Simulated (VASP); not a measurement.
# Ga2O3 (Cm) in VASP: single point with r2SCAN

Aim: the single point of Ga2O3 with r2SCAN.

Everything below comes from runs of VASP 6.6.1. Logs are shortened: lines on timing, memory, paths and dates and some standing lists are left out, and cuts for length are marked.

**1. The cell of the first run**

Symmetry: Cm, No. 8, monoclinic system. Conventional cell: a = 12.256 Å, b = 3.039 Å, c = 5.808 Å, α = 90.00°, β = 103.81°, γ = 90.00°. Ga (site symmetry m) has 4 O at 1.83 to 1.87 Å within 2.4 Å. Ga (site symmetry m) has 4 O at 1.83 to 1.87 Å within 2.4 Å. Ga (site symmetry m) has 6 O at 1.94 to 2.08 Å within 2.6 Å. Ga (site symmetry m) has 6 O at 1.94 to 2.08 Å within 2.6 Å. Within 2.4 Å of O (site symmetry m) lie 3 Ga at 1.83 to 1.94 Å. O (site symmetry m) has 3 Ga at 1.83 to 1.94 Å within 2.4 Å. O (site symmetry m) has 4 Ga at 1.87 to 2.08 Å within 2.5 Å. Within 2.5 Å of O (site symmetry m) lie 4 Ga at 1.87 to 2.08 Å.

**2. Single point, r2SCAN (atom 9 (O) moved -0.160 Å towards its neighbour atom 10 (O) at 2.811 Å)**

The input, POSCAR:

```
Ga2O3
1.0
    6.1278415757     -1.5195305764      0.0025325578
    6.1278415757      1.5195305764      0.0025325578
   -1.3883852660      0.0000000000      5.6399772456
Ga O
4 6
Direct
    0.0905209738      0.0905209738      0.7947888382
    0.9094790262      0.9094790262      0.2052111618
    0.6587278752      0.6587278752      0.3144766576
    0.3412721248      0.3412721248      0.6855233424
    0.1642143310      0.1642143310      0.1091577328
    0.8357856690      0.8357856690      0.8908422672
    0.1733419983      0.1733419983      0.5635248269
    0.8266580017      0.8266580017      0.4364751731
    0.4958623064      0.4958623064      0.2284915474
    0.5037148571      0.5037148571      0.7437626390
```

The input, INCAR.step1:

```
SYSTEM = Ga2O3
PREC = Accurate
ENCUT = 520
ISMEAR = 0
SIGMA = 0.05
LREAL = .FALSE.
LASPH = .TRUE.
NELM = 80
NBANDS = 55
GGA = PE
ALGO = Normal
EDIFF = 1E-4
LWAVE = .TRUE.
LCHARG = .FALSE.
```

The input, INCAR.step2:

```
SYSTEM = Ga2O3
PREC = Accurate
ENCUT = 520
EDIFF = 1E-6
ISMEAR = 0
SIGMA = 0.05
LREAL = .FALSE.
LASPH = .TRUE.
NELM = 80
ALGO = Normal
ISIF = 2
LWAVE = .FALSE.
LCHARG = .FALSE.
METAGGA = R2SCAN
LMIXTAU = .TRUE.
NBANDS = 55
ISTART = 1
```

The input, KPOINTS:

```
Automatic mesh
0
G
  8 8 4
  0 0 0
```

Potentials or basis: VASP PAW PBE potentials, release 64 (Ga_d, O).

The run is started by

```bash
> cat potpaw_PBE.64/Ga_d/POTCAR potpaw_PBE.64/O/POTCAR > POTCAR
> cp INCAR.step1 INCAR
> mpirun -np 1 vasp_std > vasp.out
> cp INCAR.step2 INCAR
> mpirun -np 1 vasp_std > vasp.out
```

OUTCAR:

```text
SYSTEM = Ga2O3
   PREC = Accurate
   ENCUT = 520
   EDIFF = 1E-6
   ISMEAR = 0
   LREAL = .FALSE.
   LASPH = .TRUE.
   NELM = 80
   ISIF = 2
   METAGGA = R2SCAN
   ISTART = 1

 ion  position               nearest neighbor table
   1  0.091  0.091  0.795-   5 1.83  10 1.84  10 1.84   7 1.87
   2  0.909  0.909  0.205-   6 1.83   9 1.84   9 1.84   8 1.87
   3  0.659  0.659  0.314-   9 1.94   5 1.94   5 1.94   8 2.01   7 2.08   7 2.08
   4  0.341  0.341  0.686-  10 1.94   6 1.94   6 1.94   7 2.01   8 2.08   8 2.08
   5  0.164  0.164  0.109-   1 1.83   3 1.94   3 1.94
   6  0.836  0.836  0.891-   2 1.83   4 1.94   4 1.94
   7  0.173  0.173  0.564-   1 1.87   4 2.01   3 2.08   3 2.08
   8  0.827  0.827  0.436-   2 1.87   3 2.01   4 2.08   4 2.08
   9  0.496  0.496  0.228-   2 1.84   2 1.84   3 1.94
  10  0.504  0.504  0.744-   1 1.84   1 1.84   4 1.94

  LATTYP: Found a base centered monoclinic cell.
 ALAT       =    12.2556841981
 B/A-ratio  =     0.2479715619
 C/A-ratio  =     0.4739313001
 COS(beta)  =    -0.2386312219

  Lattice vectors:

 A1 = (   6.1278415757,  -1.5195305764,   0.0025325578)
 A2 = (   6.1278415757,   1.5195305764,   0.0025325578)
 A3 = (  -1.3883852660,   0.0000000000,   5.6399772456)

Analysis of symmetry for initial positions (statically):
=====================================================================
 Subroutine PRICEL returns:
 Original cell was already a primitive cell.

 Routine SETGRP: Setting up the symmetry group for a
 base centered monoclinic supercell.

 Subroutine GETGRP returns: Found  2 space group operations
 (whereof  2 operations were pure point group operations)
 out of a pool of  4 trial point group operations.

The static configuration has the point symmetry C_1h.

Analysis of symmetry for dynamics (positions and initial velocities):
=====================================================================
 Subroutine PRICEL returns:
 Original cell was already a primitive cell.

 Routine SETGRP: Setting up the symmetry group for a
 base centered monoclinic supercell.

 Subroutine GETGRP returns: Found  2 space group operations
 (whereof  2 operations were pure point group operations)
 out of a pool of  4 trial point group operations.

The dynamic configuration has the point symmetry C_1h.

 Subroutine INISYM returns: Found  2 space group operations
 (whereof  2 operations are pure point group operations),
[... 118 lines left out ...]
   ISIF   =      2    stress and relaxation
   ISYM   =      2    0-nonsym 1-usesym 2-fastsym
   POTIM  = 0.5000    time-step for ionic-motion
   TEBEG  =    0.0;   TEEND  =   0.0 temperature during run
   PSTRESS=    0.0 pullay stress
   NELECT =      88.0000    total number of electrons
   NUPDOWN=      -1.0000    fix difference up-down
   EMIN   =  10.00;   EMAX   =-10.00  energy-range for DOS
   EFERMI =   0.00;   METHOD = LEGACY
   ISMEAR =     0;   SIGMA  =   0.05  broadening in eV -4-tet -1-fermi 0-gaus
   EFERMI_NEDOS =   21; number of points for ismear=-14 and -15
   IALGO  =     38    algorithm
   IMIX   =      4    mixing-type and parameters
     AMIX     =   0.40;   BMIX     =  1.00
     AMIX_MAG =   1.60;   BMIX_MAG =  1.00
  volume/ion in A,a.u.               =      10.50        70.89
  Fermi-wavevector in a.u.,A,eV,Ry     =   1.543285  2.916386 32.405398  2.381730
  Thomas-Fermi vector in A             =   2.648970
   LORBIT       =      0    0 simple, 1 ext, 2 COOP (PROOUT), +10 PAW based schemes
   METAGGA = R2SCAN    functional components
   LHFCALC =     F    Hartree Fock is set to
   AEXX    =    0.0000 exact exchange contribution
   IVDW    =     0    specifies the selected vdW correction
   LEPSILON=     F    determine dielectric tensor
   LRPA    =     F    only Hartree local field effects (RPA)
 non-spin polarized calculation
 Gauss-broadening in eV      SIGMA  =   0.05
  energy-cutoff  :      520.00
  volume of cell :      105.04
 maximum number of plane-waves:      2850
   NGX = 23   NGY = 23   NGZ = 21

 number of electron      88.0000022 magnetization

 Free energy of the ion-electron system (eV)
  ---------------------------------------------------
  ext. energy  EPLUGINS =         0.00000000
  ---------------------------------------------------
  free energy    TOTEN  =      -102.37321838 eV

  energy without entropy =     -102.37321838  energy(sigma->0) =     -102.37321838

 E-fermi :   3.6326     XC(G=0): -12.5138

 val. band max:        3.4078929351   @ k =   0.5000   0.3750   0.5000
 cond. band min:       6.3982815868   @ k =   0.0000   0.0000   0.0000
 fundamental gap:      2.9903886517
 Fermi energy:         3.6325527994

 k-point     1 :       0.0000    0.0000    0.0000
  band No.  band energies     occupation
      1     -16.4443      2.00000
      2     -15.3045      2.00000
      3     -15.2838      2.00000
      4     -15.1470      2.00000
      5     -14.6576      2.00000
      6     -14.5896      2.00000
[... 1381 lines left out ...]
     54      14.9931      0.00000
     55      16.5157      0.00000

 [... further k-points ...]

------------------------ aborting loop because EDIFF is reached ----------------------------------------

  FORCE on cell =-STRESS in cart. coord.  units (eV):
  Direction    XX          YY          ZZ          XY          YZ          ZX
  --------------------------------------------------------------------------------------
  -------------------------------------------------------------------------------------
  Total        1.3705428      1.3804661      1.1066299      0.0000000      0.0000000      0.2706607
  in kB       20.9042538     21.0556106     16.8789125      0.0000000      0.0000000      4.1282617
  external PRESSURE =      19.6129256 kB  Pullay stress =       0.0000000 kB

 VOLUME and BASIS-vectors are now :
 -----------------------------------------------------------------------------
  energy-cutoff  :      520.00
  volume of cell :      105.04
      direct lattice vectors                 reciprocal lattice vectors
     6.127841576 -1.519530576  0.002532558     0.081586498 -0.329048989  0.020084034
     6.127841576  1.519530576  0.002532558     0.081586498  0.329048989  0.020084034
    -1.388385266  0.000000000  5.639977246    -0.000073271  0.000000000  0.177287643

 POSITION                                       TOTAL-FORCE (eV/Angst)
 -----------------------------------------------------------------------------------
      0.00592      0.00000      4.48305        -0.003221      0.000000      0.209834
     10.86137      0.00000      1.16199        -0.017976      0.000000     -0.207546
      7.63655      0.00000      1.77698        -0.005291      0.000000     -0.160720
      3.23075      0.00000      3.86806         0.002831      0.000000      0.214637
      1.86101      0.00000      0.61648         0.231438      0.000000      0.038950
      9.00629      0.00000      5.02856        -0.209680      0.000000     -0.303355
      1.34204      0.00000      3.17915        -0.096439      0.000000     -0.200870
      9.52526      0.00000      2.46590         0.176537      0.000000      0.004000
      5.75990      0.00000      1.29120        -0.110060      0.000000      0.839538
      5.14074      0.00000      4.19736         0.031861      0.000000     -0.434467
 -----------------------------------------------------------------------------------
    total drift:                                0.002566     -0.000000     -0.000363

  FREE ENERGIE OF THE ION-ELECTRON SYSTEM (eV)
  ---------------------------------------------------
  free  energy   TOTEN  =      -102.3732183775 eV

  energy  without entropy=     -102.3732183775  energy(sigma->0) =     -102.37321838
```

OUTCAR.step1:

```text
SYSTEM = Ga2O3
   PREC = Accurate
   ENCUT = 520
   ISMEAR = 0
   LREAL = .FALSE.
   LASPH = .TRUE.
[... 1647 lines left out ...]
      9.52526      0.00000      2.46590         0.201578      0.000000      0.003446
      5.75990      0.00000      1.29120        -0.090128      0.000000      0.759904
      5.14074      0.00000      4.19736         0.034853      0.000000     -0.448925
 -----------------------------------------------------------------------------------
    total drift:                                0.000805     -0.000000     -0.001915

  FREE ENERGIE OF THE ION-ELECTRON SYSTEM (eV)
  ---------------------------------------------------
  free  energy   TOTEN  =       -59.4761120441 eV

  energy  without entropy=      -59.4761120441  energy(sigma->0) =      -59.47611204
```

Run time: 23 min. Hardware: 1 thread of Intel Xeon 6975P-C (Granite Rapids), shared host; peak memory 0.56 GiB.

Results:

* Free energy: -102.3732 eV
* Pressure: 2.0 GPa
* Largest force: 0.847 eV/Å
* Band gap on the k mesh: 2.99 eV (least direct gap 3.06 eV)

Forces on the atoms (eV/Å):
```
Ga  -0.003  0.000  0.210
Ga  -0.018  0.000 -0.208
Ga  -0.005  0.000 -0.161
Ga   0.003  0.000  0.215
O    0.231  0.000  0.039
O   -0.210  0.000 -0.303
O   -0.096  0.000 -0.201
O    0.177  0.000  0.004
O   -0.110  0.000  0.840
O    0.032  0.000 -0.434
```

Stress tensor (GPa, compression positive):
```
2.09 0.00 0.41
0.00 2.11 0.00
0.41 0.00 1.69
```

Caveat: the cell differs from its parent crystal (atom 9 (O) moved -0.160 Å towards its neighbour atom 10 (O) at 2.811 Å); the PAW data sets were made with another functional, which shifts forces and pressure a little. A k mesh can miss the band edges.
